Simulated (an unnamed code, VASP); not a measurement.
## Two plane-wave programs on BiTe

File INCAR:

```
PREC = Accurate
ENCUT = 520
EDIFF = 1E-7
ISMEAR = 0
SIGMA = 0.15
LREAL = F
LASPH = T
NELM = 60
ALGO = Normal
ISIF = 2
LWAVE = F
LCHARG = F
GGA = CA
NBANDS = 18
```

The input KPOINTS:

```
Automatic mesh
0
Gamma
  12 12 12
```

Contents of POSCAR:

```
BiTe
1.0
    2.4227077728      1.3987509848      3.2177731959
   -2.4227077728      1.3987509848      3.2177731959
    0.0000000000     -2.7975019696      3.2177731959
Bi Te
1 1
Direct
    0.5000000000      0.5000000000      0.5000000000
    0.0000000000      0.0000000000      0.0000000000
```

Input for the unnamed code:

```yaml
crystal:
  lattice:
    - [2.4227077728, 1.3987509848, 3.2177731959]
    - [-2.4227077728, 1.3987509848, 3.2177731959]
    - [0.0, -2.7975019696, 3.2177731959]
  atoms:
    - { symbol: Bi, position: [0.5, 0.5, 0.5] }
    - { symbol: Te, position: [0.0, 0.0, 0.0] }
basis:
  ecutwfc: 420
kpoints:
  mp_grid: { grid: [12, 12, 12] }
hamiltonian:
  xc: lda
scf:
  occupations: { method: gaussian, width: 0.15 }
output:
  forces: true
  stress: true
  eigenvalues: true
```

Change from the starting cell: strain +0.000 along x and y, -0.030 along z, atoms carried along.

Alike in both runs: task single point; functional LDA; k mesh 12 × 12 × 12; occupations gaussian, width 0.15 eV; no spin polarisation.

|  | VASP | unnamed code |
| --- | --- | --- |
| version | VASP 6.6.1 | unnamed code |
| potentials or method | VASP PAW LDA potentials, release 64 (Bi_d, Te) | scalar-relativistic, plane waves, PAW |
| plane-wave cutoff (eV) | 520 | 420 |
| valence electrons in the cell | 21 | 31 |

The unnamed code gave:

| Property | Result |
| --- | --- |
| gap on the k mesh at the Fermi level (eV) | none |
| pressure (GPa) | -2.6 |
| traceless stress, the component that is largest in VASP (GPa) | 0.64 |

What did VASP give for the same quantities?

gap on the k mesh at the Fermi level (eV): none; pressure (GPa): -2.5; traceless stress, the component that is largest in VASP (GPa): 0.60.

LDA's correlation is that of Perdew and Zunger in VASP and of Perdew and Wang (1992) in the unnamed code. A gap of «none» marks a metal or a gap that the smearing closes. VASP's potentials hold 21 valence electrons a cell and the unnamed code's 31, so a difference there can come from the potentials and not from the codes.

Spin-orbit coupling is off throughout.

Run times:

|  | unnamed code | VASP |
| --- | --- | --- |
| wall time | 6.7 s | not given |
| run on | 1 thread | 1 core |
| processor | not recorded | Intel Xeon Platinum 8259CL (Skylake/Cascade Lake) |
| launch command | `dft run input.yaml --threads 1 --pin off --max-ram 1228MiB --backend cpu --events-out ev --progress --plain --runs-dir out` | `mpirun -np 1 vasp_std > vasp.out` |

Each run was timed once on a host shared with other jobs, which can slow it. A run may also have computed things that aren't shown. The unnamed code was a development build. These times show the scale of the cost.
